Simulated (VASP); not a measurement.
# GaSb in VASP: further runs

Runs on GaSb. Level: PBE+D3(BJ). Tasks: single point.

Everything below comes from runs of VASP 6.6.1. Logs are shortened: lines on timing, memory, paths and dates and some standing lists are left out, and cuts for length are marked.

**1. The cell of the first run**

The cell holds a slab with vacuum, 4 atoms: a = 4.349 Å, b = 4.349 Å, c = 18.910 Å, α = 90.00°, β = 90.00°, γ = 120.00°.

**2. Single point, PBE+D3(BJ) (layers slid over each other, then relaxed in part)**

Contents of INCAR:

```
SYSTEM = GaSb
PREC = Accurate
ENCUT = 400
EDIFF = 1E-6
ISMEAR = 0
SIGMA = 0.05
LREAL = .FALSE.
LASPH = .TRUE.
NELM = 120
ALGO = Normal
ISIF = 2
LWAVE = .FALSE.
LCHARG = .TRUE.
LDIPOL = .TRUE.
IDIPOL = 3
DIPOL = 0.5 0.5 0.349
GGA = PE
IVDW = 12
LELF = .TRUE.
LVHAR = .TRUE.
LVACPOTAV = .TRUE.
NBANDS = 26
GGA_COMPAT = .FALSE.
NELMDL = -8
```

Contents of KPOINTS:

```
Automatic mesh
0
G
  6 6 1
  0 0 0
```

Contents of POSCAR:

```
GaSb
1.0
    4.3491655058      0.0000000000      0.0000000000
   -2.1745827529      3.7664878133      0.0000000000
    0.0000000000      0.0000000000     18.9102907523
Ga Sb
2 2
Direct
    0.3333333333      0.6666666667      0.2864685406
    1.1666666667      0.6666666667      0.4587315703
    0.6666666667      0.3333333333      0.2379656695
    0.8333333333      1.0000000000      0.4112824025
```

Potentials or basis: VASP PAW PBE potentials, release 64 (Ga_d, Sb).

Started as:

```console
$ cat potpaw_PBE.64/Ga_d/POTCAR potpaw_PBE.64/Sb/POTCAR > POTCAR
$ mpirun -np 1 vasp_std > vasp.out
```

OUTCAR:

```text
SYSTEM = GaSb
   PREC = Accurate
   ENCUT = 400
   EDIFF = 1E-6
   ISMEAR = 0
   LREAL = .FALSE.
   LASPH = .TRUE.
   NELM = 120
   ISIF = 2
   GGA = PE
   IVDW = 12
   NELMDL = -8
 IVDW          = 12

 ion  position               nearest neighbor table
   1  0.333  0.667  0.286-   3 2.67   3 2.67   3 2.67   4 3.04
   2  0.167  0.667  0.459-   4 2.67   4 2.67   4 2.67
   3  0.667  0.333  0.238-   1 2.67   1 2.67   1 2.67
   4  0.833  0.000  0.411-   2 2.67   2 2.67   2 2.67   1 3.04

  LATTYP: Found a hexagonal cell.
 ALAT       =     4.3491655058
 C/A-ratio  =     4.3480273922

  Lattice vectors:

 A1 = (   4.3491655058,   0.0000000000,   0.0000000000)
 A2 = (  -2.1745827529,   3.7664878133,   0.0000000000)
 A3 = (   0.0000000000,   0.0000000000,  18.9102907523)

Analysis of symmetry for initial positions (statically):
=====================================================================
 Subroutine PRICEL returns:
 Original cell was already a primitive cell.

 Routine SETGRP: Setting up the symmetry group for a
 hexagonal supercell.

 Subroutine GETGRP returns: Found  1 space group operations
 (whereof  1 operations were pure point group operations)
 out of a pool of 24 trial point group operations.

The static configuration has the point symmetry C_1 .

Analysis of symmetry for dynamics (positions and initial velocities):
=====================================================================
 Subroutine PRICEL returns:
 Original cell was already a primitive cell.

 Routine SETGRP: Setting up the symmetry group for a
 hexagonal supercell.

 Subroutine GETGRP returns: Found  1 space group operations
 (whereof  1 operations were pure point group operations)
 out of a pool of 24 trial point group operations.

The dynamic configuration has the point symmetry C_1 .

 Subroutine INISYM returns: Found  1 space group operations
 (whereof  1 operations are pure point group operations),
 and found     1 'primitive' translations

----------------------------------------------------------------------------------------

                                     Primitive cell

  volume of cell :     309.7710

  direct lattice vectors                    reciprocal lattice vectors
     4.349165506  0.000000000  0.000000000     0.229929167  0.132749666  0.000000000
    -2.174582753  3.766487813  0.000000000     0.000000000  0.265499332  0.000000000
     0.000000000  0.000000000 18.910290752     0.000000000  0.000000000  0.052881260

  length of vectors
     4.349165506  4.349165506 18.910290752     0.265499332  0.265499332  0.052881260

  position of ions in fractional coordinates (direct lattice)
     0.333333333  0.666666667  0.286468541
     0.166666667  0.666666667  0.458731570
     0.666666667  0.333333333  0.237965669
     0.833333333  0.000000000  0.411282402

  ion indices of the primitive-cell ions
   primitive index   ion index
                 1           1
                 2           2
                 3           3
                 4           4

----------------------------------------------------------------------------------------

 KPOINTS: Automatic mesh

Automatic generation of k-mesh.
 Grid dimensions read from file:
 generate k-points for:    6    6    1

 Generating k-lattice:

  Cartesian coordinates                     Fractional coordinates (reciprocal lattice)
     0.038321528  0.022124944  0.000000000     0.166666667  0.000000000  0.000000000
     0.000000000  0.044249889  0.000000000     0.000000000  0.166666667  0.000000000
     0.000000000  0.000000000  0.052881260     0.000000000  0.000000000  1.000000000

  Length of vectors
     0.044249889  0.044249889  0.052881260

  Shift w.r.t. Gamma in fractional coordinates (k-lattice)
     0.000000000  0.000000000  0.000000000

 Subroutine IBZKPT returns following result:
 ===========================================

 Found     20 irreducible k-points:

 Following reciprocal coordinates:
            Coordinates               Weight
  0.000000  0.000000  0.000000      1.000000
  0.166667  0.000000  0.000000      2.000000
  0.000000  0.166667  0.000000      2.000000
 -0.166667  0.166667  0.000000      2.000000
  0.333333  0.000000  0.000000      2.000000
  0.000000  0.333333  0.000000      2.000000
[... 12 lines left out ...]
  0.500000 -0.166667  0.000000      2.000000
  0.333333  0.333333  0.000000      2.000000
   k-points           NKPTS =     20   k-points in BZ     NKDIM =     20   number of bands    NBANDS=     26
   number of dos      NEDOS =    301   number of ions     NIONS =      4
   total plane-waves  NPLWV =  98784
   dimension x,y,z NGX =    28 NGY =   28 NGZ =  126
   dimension x,y,z NGXF=    56 NGYF=   56 NGZF=  252
   ions per type =               2   2
   NGX,Y,Z   is equivalent  to a cutoff of  10.70, 10.70, 11.08 a.u.
   NGXF,Y,Z  is equivalent  to a cutoff of  21.41, 21.41, 22.15 a.u.
 SYSTEM =  GaSb
   PREC   = accura    normal or accurate (medium, high low for compatibility)
   ISTART =      0    job   : 0-new  1-cont  2-samecut
   ICHARG =      2    charge: 1-file 2-atom 10-const
   ISPIN  =      1    spin polarized calculation?
   LNONCOLLINEAR =      F non collinear calculations
   LSORBIT =      F    spin-orbit coupling
   LASPH  =      T    aspherical Exc in radial PAW
   ENCUT  =  400.0 eV  29.40 Ry    5.42 a.u.   7.09  7.09 30.84*2*pi/ulx,y,z
   NELM   =    120;   NELMIN=  2; NELMDL= -8     # of ELM steps
   EDIFF  = 0.1E-05   stopping-criterion for ELM
   LREAL  =      F    real-space projection
   EDIFFG = 0.1E-04   stopping-criterion for IOM
   NSW    =      0    number of steps for IOM
   IBRION =     -1    ionic relax: 0-MD 1-quasi-New 2-CG
   NFREE  =      0    steps in history (QN), initial steepest desc. (CG)
   ISIF   =      2    stress and relaxation
   ISYM   =      2    0-nonsym 1-usesym 2-fastsym
   POTIM  = 0.5000    time-step for ionic-motion
   TEBEG  =    0.0;   TEEND  =   0.0 temperature during run
   PSTRESS=    0.0 pullay stress
   NELECT =      36.0000    total number of electrons
   NUPDOWN=      -1.0000    fix difference up-down
   EMIN   =  10.00;   EMAX   =-10.00  energy-range for DOS
   EFERMI =   0.00;   METHOD = LEGACY
   ISMEAR =     0;   SIGMA  =   0.05  broadening in eV -4-tet -1-fermi 0-gaus
   EFERMI_NEDOS =   21; number of points for ismear=-14 and -15
   IALGO  =     38    algorithm
   IMIX   =      4    mixing-type and parameters
     AMIX     =   0.40;   BMIX     =  1.00
     AMIX_MAG =   1.60;   BMIX_MAG =  1.00
  volume/ion in A,a.u.               =      77.44       522.61
  Fermi-wavevector in a.u.,A,eV,Ry     =   0.798906  1.509713  8.683919  0.638250
  Thomas-Fermi vector in A             =   1.905907
   LORBIT       =      0    0 simple, 1 ext, 2 COOP (PROOUT), +10 PAW based schemes
   GGA     = PE    functional components
   LHFCALC =     F    Hartree Fock is set to
   AEXX    =    0.0000 exact exchange contribution
   IVDW    =    12    specifies the selected vdW correction
   LEPSILON=     F    determine dielectric tensor
   LRPA    =     F    only Hartree local field effects (RPA)
 non-spin polarized calculation
 Gauss-broadening in eV      SIGMA  =   0.05
  energy-cutoff  :      400.00
  volume of cell :      309.77
 maximum number of plane-waves:      5661
   NGX = 15   NGY = 15   NGZ = 61

 number of electron      35.9999998 magnetization

 dipolmoment           0.000000      0.000000     -0.058516 electrons x Angstroem

 Free energy of the ion-electron system (eV)
  ---------------------------------------------------
  ext. energy  EPLUGINS =         0.00000000
  ---------------------------------------------------
  free energy    TOTEN  =       -13.28135340 eV

  energy without entropy =      -13.27933670  energy(sigma->0) =      -13.28034505

 E-fermi :  -1.0921     XC(G=0):  -4.0574

 val. band max:       -1.0971567785   @ k =   0.0000   0.0000   0.0000
 cond. band min:      -1.0655744846   @ k =   0.3333   0.3333   0.0000
 fundamental gap:      0.0315822940
 Fermi energy:        -1.0920591443

 k-point     1 :       0.0000    0.0000    0.0000
  band No.  band energies     occupation
      1     -15.9883      2.00000
      2     -15.9546      2.00000
      3     -15.9536      2.00000
      4     -15.9019      2.00000
      5     -15.8984      2.00000
      6     -15.8254      2.00000
[... 18 lines left out ...]
     25       2.9075      0.00000
     26       3.2638      0.00000

 k-point     2 :       0.1667    0.0000    0.0000
  band No.  band energies     occupation
      1     -15.9870      2.00000
      2     -15.9580      2.00000
      3     -15.9546      2.00000
      4     -15.9002      2.00000
      5     -15.8981      2.00000
      6     -15.8238      2.00000
[... 18 lines left out ...]
     25       3.4130      0.00000
     26       3.4837      0.00000

 k-point     3 :       0.0000    0.1667    0.0000
  band No.  band energies     occupation
      1     -15.9859      2.00000
      2     -15.9595      2.00000
      3     -15.9534      2.00000
      4     -15.9030      2.00000
      5     -15.8959      2.00000
      6     -15.8232      2.00000
[... 18 lines left out ...]
     25       3.3794      0.00000
     26       3.5403      0.00000

 k-point     4 :      -0.1667    0.1667    0.0000
  band No.  band energies     occupation
      1     -15.9857      2.00000
      2     -15.9589      2.00000
      3     -15.9542      2.00000
      4     -15.9034      2.00000
      5     -15.8955      2.00000
      6     -15.8239      2.00000
[... 18 lines left out ...]
     25       3.4652      0.00000
     26       3.5744      0.00000
[... 380 lines left out ...]
      1     -15.9838      2.00000
      2     -15.9679      2.00000
      3     -15.9550      2.00000
      4     -15.9060      2.00000
      5     -15.8876      2.00000
      6     -15.8240      2.00000
[... 18 lines left out ...]
     25       4.5233      0.00000
     26       5.1589      0.00000

 k-point    19 :       0.5000   -0.1667    0.0000
  band No.  band energies     occupation
      1     -15.9864      2.00000
      2     -15.9650      2.00000
      3     -15.9565      2.00000
      4     -15.9042      2.00000
      5     -15.8883      2.00000
      6     -15.8256      2.00000
[... 18 lines left out ...]
     25       4.3520      0.00000
     26       5.1230      0.00000

 k-point    20 :       0.3333    0.3333    0.0000
  band No.  band energies     occupation
      1     -15.9832      2.00000
      2     -15.9678      2.00000
      3     -15.9569      2.00000
      4     -15.9048      2.00000
      5     -15.8879      2.00000
      6     -15.8235      2.00000
[... 18 lines left out ...]
     25       4.9205      0.00000
     26       5.0297      0.00000

------------------------ aborting loop because EDIFF is reached ----------------------------------------

 Edisp (eV)   -0.93160

 E8    (eV) :    -0.4574

  FORCE on cell =-STRESS in cart. coord.  units (eV):
  Direction    XX          YY          ZZ          XY          YZ          ZX
  --------------------------------------------------------------------------------------
  -------------------------------------------------------------------------------------
  Total      -1.00819    -0.68125    -0.10470    -0.29969    -0.15183    -0.12926
  in kB      -5.21449    -3.52354    -0.54151    -1.55004    -0.78527    -0.66854
  external pressure =       -3.09 kB  Pullay stress =        0.00 kB

 VOLUME and BASIS-vectors are now :
 -----------------------------------------------------------------------------
  energy-cutoff  :      400.00
  volume of cell :      309.77
      direct lattice vectors                 reciprocal lattice vectors
     4.349165506  0.000000000  0.000000000     0.229929167  0.132749666  0.000000000
    -2.174582753  3.766487813  0.000000000     0.000000000  0.265499332  0.000000000
     0.000000000  0.000000000 18.910290752     0.000000000  0.000000000  0.052881260

 POSITION                                       TOTAL-FORCE (eV/Angst)
 -----------------------------------------------------------------------------------
     -0.00000      2.51099      5.41720         0.240395     -0.001978      0.013567
     -0.72486      2.51099      8.67475        -0.113375      0.022963      0.012375
      2.17458      1.25550      4.50000        -0.164175      0.055196     -0.012461
      3.62430      0.00000      7.77747         0.037156     -0.076181     -0.013481
 -----------------------------------------------------------------------------------
    total drift:                               -0.000744     -0.001777     -0.001413

  FREE ENERGIE OF THE ION-ELECTRON SYSTEM (eV)
  ---------------------------------------------------
  free  energy   TOTEN  =       -14.2129515471 eV

  energy  without entropy=      -14.2109348551  energy(sigma->0) =      -14.21194320

 vacuum level on the upper side and lower side of the slab         3.061         3.707
```

Run time: 2.8 min. Hardware: 1 thread of Intel Xeon 8481C, shared host; peak memory 0.35 GiB.

What came out:

```
Free energy                : -14.2130 eV
Largest force              : 0.241 eV/Å
Band gap on the k mesh     : 0.03 eV (least direct gap 0.60 eV)
Dispersion energy per atom : -0.233 eV
```

Forces on the atoms (eV/Å):
```
Ga   0.240 -0.002  0.014
Ga  -0.113  0.023  0.012
Sb  -0.164  0.055 -0.012
Sb   0.037 -0.076 -0.013
```

Caveat: the cell differs from its parent crystal (layers slid over each other, then relaxed in part); semilocal functionals underestimate gaps, and a narrow one can read as zero; spin-orbit coupling is left out, which moves the levels of the heavy elements.

[end of part 1 of 2]

The gap in the log of VASP goes by the Fermi energy; the results here count the filled bands.